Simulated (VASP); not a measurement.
# Pb (P6_3/mmc) in VASP: notebook

Pb is run at these levels: PBEsol; tasks: single point, relaxation of cell and atoms.

Program: VASP 6.6.1. These are calculated values, not measurements. Logs are shortened: lines on timing, memory, paths and dates and some standing lists are left out, and cuts for length are marked.

### Step 1. The cell of the first run

Symmetry: P6_3/mmc, No. 194, hexagonal system. The conventional cell has a = 3.471 Å, b = 3.471 Å, c = 5.718 Å, α = 90.00°, β = 90.00°, γ = 120.00°. Within 4.6 Å of Pb (site symmetry -6m2) lie 12 Pb at 3.47 to 3.49 Å.

This isn't the form of Pb at room conditions, which is fcc.

### Step 2. Single point, PBEsol

INCAR

```
SYSTEM = Pb
PREC = Accurate
ENCUT = 500
EDIFF = 1E-6
ISMEAR = -1
SIGMA = 0.08
LREAL = .False.
LASPH = .True.
NELM = 120
ALGO = Normal
ISIF = 2
LWAVE = .False.
LCHARG = .False.
GGA = PS
NBANDS = 21
GGA_COMPAT = .False.
```

KPOINTS

```
regular mesh
0
Gamma
  12 12 6
  0 0 0
```

POSCAR

```
Pb
1.0
    3.4710373431      0.0000000000      0.0000000000
   -1.7355186716      3.0060065166      0.0000000000
    0.0000000000      0.0000000000      5.7177093869
Pb
2
Direct
    0.3333333333      0.6666666667      0.2500000000
    0.6666666667      0.3333333333      0.7500000000
```

Potentials or basis: VASP PAW PBE potentials, release 64 (Pb_d).

Run with:

```console
cat potpaw_PBE.64/Pb_d/POTCAR > POTCAR
mpirun -np 1 vasp_std > vasp.out
```

OUTCAR:

```text
SYSTEM = Pb
   PREC = Accurate
   ENCUT = 500
   EDIFF = 1E-6
   ISMEAR = -1
   LREAL = .False.
   LASPH = .True.
   NELM = 120
   ISIF = 2
   GGA = PS

 ion  position               nearest neighbor table
   1  0.333  0.667  0.250-   2 3.49   2 3.49   2 3.49   2 3.49   2 3.49   2 3.49
   2  0.667  0.333  0.750-   1 3.49   1 3.49   1 3.49   1 3.49   1 3.49   1 3.49

  LATTYP: Found a hexagonal cell.
 ALAT       =     3.4710373431
 C/A-ratio  =     1.6472624238

  Lattice vectors:

 A1 = (   3.4710373431,   0.0000000000,   0.0000000000)
 A2 = (  -1.7355186716,   3.0060065166,   0.0000000000)
 A3 = (   0.0000000000,   0.0000000000,   5.7177093869)

Analysis of symmetry for initial positions (statically):
=====================================================================
 Subroutine PRICEL returns:
 Original cell was already a primitive cell.

 Routine SETGRP: Setting up the symmetry group for a
 hexagonal supercell.

 Subroutine GETGRP returns: Found 24 space group operations
 (whereof 12 operations were pure point group operations)
 out of a pool of 24 trial point group operations.

The static configuration has the point symmetry D_3d.
 The point group associated with its full space group is D_6h.

Analysis of symmetry for dynamics (positions and initial velocities):
=====================================================================
 Subroutine PRICEL returns:
 Original cell was already a primitive cell.

 Routine SETGRP: Setting up the symmetry group for a
 hexagonal supercell.

 Subroutine GETGRP returns: Found 24 space group operations
 (whereof 12 operations were pure point group operations)
 out of a pool of 24 trial point group operations.

The dynamic configuration has the point symmetry D_3d.
 The point group associated with its full space group is D_6h.

 Subroutine INISYM returns: Found 24 space group operations
 (whereof 12 operations are pure point group operations),
 and found     1 'primitive' translations

----------------------------------------------------------------------------------------

                                     Primitive cell

  volume of cell :      59.6584

  direct lattice vectors                    reciprocal lattice vectors
     3.471037343  0.000000000  0.000000000     0.288098312  0.166333638  0.000000000
    -1.735518672  3.006006517  0.000000000     0.000000000  0.332667276  0.000000000
     0.000000000  0.000000000  5.717709387     0.000000000  0.000000000  0.174895213

  length of vectors
     3.471037343  3.471037343  5.717709387     0.332667276  0.332667276  0.174895213

  position of ions in fractional coordinates (direct lattice)
     0.333333333  0.666666667  0.250000000
     0.666666667  0.333333333  0.750000000

  ion indices of the primitive-cell ions
   primitive index   ion index
                 1           1
                 2           2

----------------------------------------------------------------------------------------

 KPOINTS: regular mesh

Automatic generation of k-mesh.
 Grid dimensions read from file:
 generate k-points for:   12   12    6

 Generating k-lattice:

  Cartesian coordinates                     Fractional coordinates (reciprocal lattice)
     0.024008193  0.013861137  0.000000000     0.083333333  0.000000000  0.000000000
     0.000000000  0.027722273  0.000000000     0.000000000  0.083333333  0.000000000
     0.000000000  0.000000000  0.029149202     0.000000000  0.000000000  0.166666667

  Length of vectors
     0.027722273  0.027722273  0.029149202

  Shift w.r.t. Gamma in fractional coordinates (k-lattice)
     0.000000000  0.000000000  0.000000000

 Subroutine IBZKPT returns following result:
 ===========================================

 Found     76 irreducible k-points:

 Following reciprocal coordinates:
            Coordinates               Weight
  0.000000  0.000000  0.000000      1.000000
  0.083333  0.000000  0.000000      6.000000
  0.166667  0.000000  0.000000      6.000000
  0.250000  0.000000  0.000000      6.000000
  0.333333  0.000000  0.000000      6.000000
  0.416667  0.000000  0.000000      6.000000
[... 16 lines left out ...]
  0.250000  0.000000  0.166667     12.000000
  0.333333  0.000000  0.166667     12.000000
 [... further k-points ...]
   k-points           NKPTS =     76   k-points in BZ     NKDIM =     76   number of bands    NBANDS=     21
   number of dos      NEDOS =    301   number of ions     NIONS =      2
   total plane-waves  NPLWV =  32928
   dimension x,y,z NGX =    28 NGY =   28 NGZ =   42
   dimension x,y,z NGXF=    56 NGYF=   56 NGZF=   84
   ions per type =               2
   NGX,Y,Z   is equivalent  to a cutoff of  13.41, 13.41, 12.21 a.u.
   NGXF,Y,Z  is equivalent  to a cutoff of  26.82, 26.82, 24.42 a.u.
 SYSTEM =  Pb
   PREC   = accura    normal or accurate (medium, high low for compatibility)
   ISTART =      0    job   : 0-new  1-cont  2-samecut
   ICHARG =      2    charge: 1-file 2-atom 10-const
   ISPIN  =      1    spin polarized calculation?
   LNONCOLLINEAR =      F non collinear calculations
   LSORBIT =      F    spin-orbit coupling
   LASPH  =      T    aspherical Exc in radial PAW
   ENCUT  =  500.0 eV  36.75 Ry    6.06 a.u.   6.33  6.33 10.42*2*pi/ulx,y,z
   NELM   =    120;   NELMIN=  2; NELMDL= -5     # of ELM steps
   EDIFF  = 0.1E-05   stopping-criterion for ELM
   LREAL  =      F    real-space projection
   EDIFFG = 0.1E-04   stopping-criterion for IOM
   NSW    =      0    number of steps for IOM
   IBRION =     -1    ionic relax: 0-MD 1-quasi-New 2-CG
   NFREE  =      0    steps in history (QN), initial steepest desc. (CG)
   ISIF   =      2    stress and relaxation
   ISYM   =      2    0-nonsym 1-usesym 2-fastsym
   POTIM  = 0.5000    time-step for ionic-motion
   TEBEG  =    0.0;   TEEND  =   0.0 temperature during run
   PSTRESS=    0.0 pullay stress
   NELECT =      28.0000    total number of electrons
   NUPDOWN=      -1.0000    fix difference up-down
   EMIN   =  10.00;   EMAX   =-10.00  energy-range for DOS
   EFERMI =   0.00;   METHOD = LEGACY
   ISMEAR =    -1;   SIGMA  =   0.08  broadening in eV -4-tet -1-fermi 0-gaus
   EFERMI_NEDOS =   21; number of points for ismear=-14 and -15
   IALGO  =     38    algorithm
   IMIX   =      4    mixing-type and parameters
     AMIX     =   0.40;   BMIX     =  1.00
     AMIX_MAG =   1.60;   BMIX_MAG =  1.00
  volume/ion in A,a.u.               =      29.83       201.30
  Fermi-wavevector in a.u.,A,eV,Ry     =   1.272244  2.404193 22.022455  1.618605
  Thomas-Fermi vector in A             =   2.405133
   LORBIT       =      0    0 simple, 1 ext, 2 COOP (PROOUT), +10 PAW based schemes
   GGA     = PS    functional components
   LHFCALC =     F    Hartree Fock is set to
   AEXX    =    0.0000 exact exchange contribution
   IVDW    =     0    specifies the selected vdW correction
   LEPSILON=     F    determine dielectric tensor
   LRPA    =     F    only Hartree local field effects (RPA)
 non-spin polarized calculation
  energy-cutoff  :      500.00
  volume of cell :       59.66
 maximum number of plane-waves:      1537
 NGX is ok and might be reduce to    28

 number of electron      27.9999997 magnetization

 Free energy of the ion-electron system (eV)
  ---------------------------------------------------
  ext. energy  EPLUGINS =         0.00000000
  ---------------------------------------------------
  free energy    TOTEN  =        -7.99254846 eV

  energy without entropy =       -7.96910160  energy(sigma->0) =       -7.98082503

 E-fermi :   7.2748     XC(G=0): -10.4222

 val. band max:        7.2416757499   @ k =   0.4167   0.1667   0.3333
 cond. band min:       7.2810322424   @ k =   0.2500   0.2500   0.5000
 fundamental gap:      0.0393564925
 Fermi energy:         7.2748360971

 k-point     1 :       0.0000    0.0000    0.0000
  band No.  band energies     occupation
      1      -9.7595      2.00000
      2      -9.7298      2.00000
      3      -9.7004      2.00000
      4      -9.7004      2.00000
      5      -9.6787      2.00000
      6      -9.6787      2.00000
[... 13 lines left out ...]
     20      16.4460      0.00000
     21      18.8360      0.00000

 k-point     2 :       0.0833    0.0000    0.0000
  band No.  band energies     occupation
      1      -9.7546      2.00000
      2      -9.7310      2.00000
      3      -9.6906      2.00000
      4      -9.6827      2.00000
      5      -9.6755      2.00000
      6      -9.6616      2.00000
[... 13 lines left out ...]
     20      17.0860      0.00000
     21      18.1619      0.00000

 k-point     3 :       0.1667    0.0000    0.0000
  band No.  band energies     occupation
      1      -9.7747      2.00000
      2      -9.7084      2.00000
      3      -9.6868      2.00000
      4      -9.6530      2.00000
      5      -9.6426      2.00000
      6      -9.6374      2.00000
[... 13 lines left out ...]
     20      17.1709      0.00000
     21      18.0130      0.00000

 k-point     4 :       0.2500    0.0000    0.0000
  band No.  band energies     occupation
      1      -9.8104      2.00000
      2      -9.7074      2.00000
      3      -9.6909      2.00000
      4      -9.6642      2.00000
      5      -9.6583      2.00000
      6      -9.5739      2.00000
[... 13 lines left out ...]
     20      16.5827      0.00000
     21      17.9484      0.00000

 k-point     5 :       0.3333    0.0000    0.0000
  band No.  band energies     occupation
      1      -9.8453      2.00000
      2      -9.7322      2.00000
      3      -9.7236      2.00000
      4      -9.6843      2.00000
      5      -9.6171      2.00000
      6      -9.5664      2.00000
[... 13 lines left out ...]
     20      16.0762      0.00000
     21      17.7021      0.00000

 k-point     6 :       0.4167    0.0000    0.0000
  band No.  band energies     occupation
      1      -9.8701      2.00000
      2      -9.7642      2.00000
      3      -9.7372      2.00000
      4      -9.6984      2.00000
      5      -9.5883      2.00000
      6      -9.5874      2.00000
[... 13 lines left out ...]
     20      15.7344      0.00000
     21      17.5414      0.00000

 k-point     7 :       0.5000    0.0000    0.0000
  band No.  band energies     occupation
      1      -9.8791      2.00000
      2      -9.7761      2.00000
      3      -9.7424      2.00000
      4      -9.7034      2.00000
      5      -9.5959      2.00000
      6      -9.5766      2.00000
[... 13 lines left out ...]
     20      15.6165      0.00000
     21      17.4873      0.00000
[... 291 lines left out ...]
      1      -9.7558      2.00000
      2      -9.7298      2.00000
      3      -9.7089      2.00000
      4      -9.7089      2.00000
      5      -9.6847      2.00000
      6      -9.6847      2.00000
[... 13 lines left out ...]
     20      16.5167      0.00000
     21      18.4280      0.00000

 k-point    21 :       0.0833    0.0000    0.1667
  band No.  band energies     occupation
      1      -9.7522      2.00000
      2      -9.7284      2.00000
      3      -9.7049      2.00000
      4      -9.6933      2.00000
      5      -9.6819      2.00000
      6      -9.6677      2.00000
[... 13 lines left out ...]
     20      16.9837      0.00000
     21      18.3745      0.00000

 k-point    22 :       0.1667    0.0000    0.1667
  band No.  band energies     occupation
      1      -9.7714      2.00000
      2      -9.7106      2.00000
      3      -9.7040      2.00000
      4      -9.6647      2.00000
      5      -9.6597      2.00000
      6      -9.6207      2.00000
[... 13 lines left out ...]
     20      17.0059      0.00000
     21      17.2958      0.00000

 k-point    23 :       0.2500    0.0000    0.1667
  band No.  band energies     occupation
      1      -9.8053      2.00000
      2      -9.7182      2.00000
      3      -9.7129      2.00000
      4      -9.6560      2.00000
      5      -9.6371      2.00000
      6      -9.5827      2.00000
[... 13 lines left out ...]
     20      15.9585      0.00000
     21      16.7641      0.00000

 k-point    24 :       0.3333    0.0000    0.1667
  band No.  band energies     occupation
      1      -9.8381      2.00000
      2      -9.7485      2.00000
      3      -9.7307      2.00000
      4      -9.6702      2.00000
      5      -9.6159      2.00000
      6      -9.5775      2.00000
[... 13 lines left out ...]
     20      15.3483      0.00000
     21      16.9852      0.00000

 [... further k-points ...]

------------------------ aborting loop because EDIFF is reached ----------------------------------------

  FORCE on cell =-STRESS in cart. coord.  units (eV):
  Direction    XX          YY          ZZ          XY          YZ          ZX
  --------------------------------------------------------------------------------------
  -------------------------------------------------------------------------------------
  Total       -0.0360325     -0.0360325     -0.0261349      0.0000000      0.0000000      0.0000000
  in kB       -0.9676853     -0.9676853     -0.7018757      0.0000000      0.0000000      0.0000000
  external PRESSURE =      -0.8790821 kB  Pullay stress =       0.0000000 kB

 VOLUME and BASIS-vectors are now :
 -----------------------------------------------------------------------------
  energy-cutoff  :      500.00
  volume of cell :       59.66
      direct lattice vectors                 reciprocal lattice vectors
     3.471037343  0.000000000  0.000000000     0.288098312  0.166333638  0.000000000
    -1.735518672  3.006006517  0.000000000     0.000000000  0.332667276  0.000000000
     0.000000000  0.000000000  5.717709387     0.000000000  0.000000000  0.174895213

 POSITION                                       TOTAL-FORCE (eV/Angst)
 -----------------------------------------------------------------------------------
     -0.00000      2.00400      1.42943        -0.000000      0.000000      0.000000
      1.73552      1.00200      4.28828         0.000000      0.000000      0.000000
 -----------------------------------------------------------------------------------
    total drift:                                0.000000     -0.000000      0.000000

  FREE ENERGIE OF THE ION-ELECTRON SYSTEM (eV)
  ---------------------------------------------------
  free  energy   TOTEN  =        -7.9925484641 eV

  energy  without entropy=       -7.9691015993  energy(sigma->0) =       -7.98082503
```

Wall time 82 s (1 thread of Intel Xeon (Emerald Rapids), shared host); peak memory 0.21 GiB.

What came out:

```
Free energy            : -7.9925 eV
Pressure               : -0.1 GPa
Band gap on the k mesh : zero (bands 14 and 15 overlap by 8.06 eV)
```

Caveat: the PAW data sets were made with another functional, which shifts forces and pressure a little; spin-orbit coupling is left out, which moves the levels of the heavy elements.

### Step 3. Relaxation of cell and atoms, PBEsol

This run uses another cell than the first one, of 29.31 Å³/atom.

INCAR

```
ALGO = Normal
EDIFF = 1E-7
EDIFFG = -0.002
ENCUT = 500
GGA = PS
GGA_COMPAT = False
IBRION = 2
ISIF = 3
ISMEAR = -1
LASPH = True
LCHARG = False
LREAL = False
LWAVE = False
NELM = 120
NELMIN = 4
NSW = 100
PREC = Accurate
SIGMA = 0.08
```

KPOINTS

```
k-points
0
Gamma
  12 12 6
```

POSCAR

```
Pb
1.0
    3.4800000000      0.0000000000      0.0000000000
   -1.7400000000      3.0137684052      0.0000000000
    0.0000000000      0.0000000000      5.5900000000
Pb
2
Direct
    0.3333333333      0.6666666667      0.2500000000
    0.6666666667      0.3333333333      0.7500000000
```

Potentials or basis: VASP PAW PBE potentials, release 64 (Pb_d).

Run with:

```console
cat potpaw_PBE.64/Pb_d/POTCAR > POTCAR
mpirun -np 1 vasp_std > vasp.out
```

Run time: 8.4 min. Hardware: 1 thread of Intel Xeon (Emerald Rapids), shared host; peak memory 0.22 GiB.

It converged, with:

```
Free energy                           : -7.9921 eV
Relaxed volume                        : 29.78 Å³/atom
Relaxed cell                          : a = 3.469 Å, b = 3.469 Å, c = 5.716 Å, α = 90.00°, β = 90.00°, γ = 120.00°
Space group after relaxing (to 0.1 Å) : P6_3/mmc (No. 194)
Energy gained by relaxing             : 3.6 meV/atom
Ionic steps                           : 10
Pressure after relaxing               : 0.0 GPa
Band gap on the k mesh                : zero (bands 14 and 15 overlap by 8.08 eV)
```

The path:
```
step  energy change (eV)  largest force (eV/Å)  pressure (GPa)  volume (Å³)
   1              0.0000                0.0000            0.77        58.63
   2             -0.0060                0.0000           -0.22        59.83
   3             -0.0060                0.0000           -0.31        59.94
   4             -0.0072                0.0000           -0.08        59.65
   5             -0.0072                0.0000           -0.01        59.58
   6             -0.0072                0.0000           -0.01        59.58
   7             -0.0072                0.0000           -0.02        59.59
   8             -0.0072                0.0000           -0.01        59.57
   9             -0.0072                0.0000           -0.01        59.57
  10             -0.0072                0.0000            0.00        59.56
```

Final structure:
```yaml
crystal:
  lattice:
    - [3.46872, 0.00000, 0.00000]
    - [-1.73436, 3.00400, 0.00000]
    - [0.00000, 0.00000, 5.71612]
  atoms:
    - { symbol: Pb, position: [0.33333, 0.66667, 0.25000] }
    - { symbol: Pb, position: [0.66667, 0.33333, 0.75000] }
```

Levels at points of the mesh, in eV from the Fermi level:
| k point | band 12 | band 13 | band 14 | band 15 | band 16 | band 17 |
| --- | --- | --- | --- | --- | --- | --- |
| (0.00, 0.00, 0.00) | -8.23 | -4.32 | 5.77 | 5.77 | 7.52 | 7.56 |
| (0.50, 0.00, 0.00) | -7.12 | -3.00 | -1.59 | -0.52 | 1.73 | 2.14 |
| (0.00, 0.00, 0.50) | -10.68 | 0.67 | 0.67 | 6.62 | 6.62 | 6.62 |
| (0.50, 0.00, 0.50) | -7.53 | -3.77 | -3.77 | 3.51 | 3.51 | 3.53 |

Caveat: the PAW data sets were made with another functional, which shifts forces and pressure a little; spin-orbit coupling is left out, which moves the levels of the heavy elements. Zero-point motion and thermal expansion aren't in these numbers.

The gap in the log of VASP goes by the Fermi energy; the results here count the filled bands.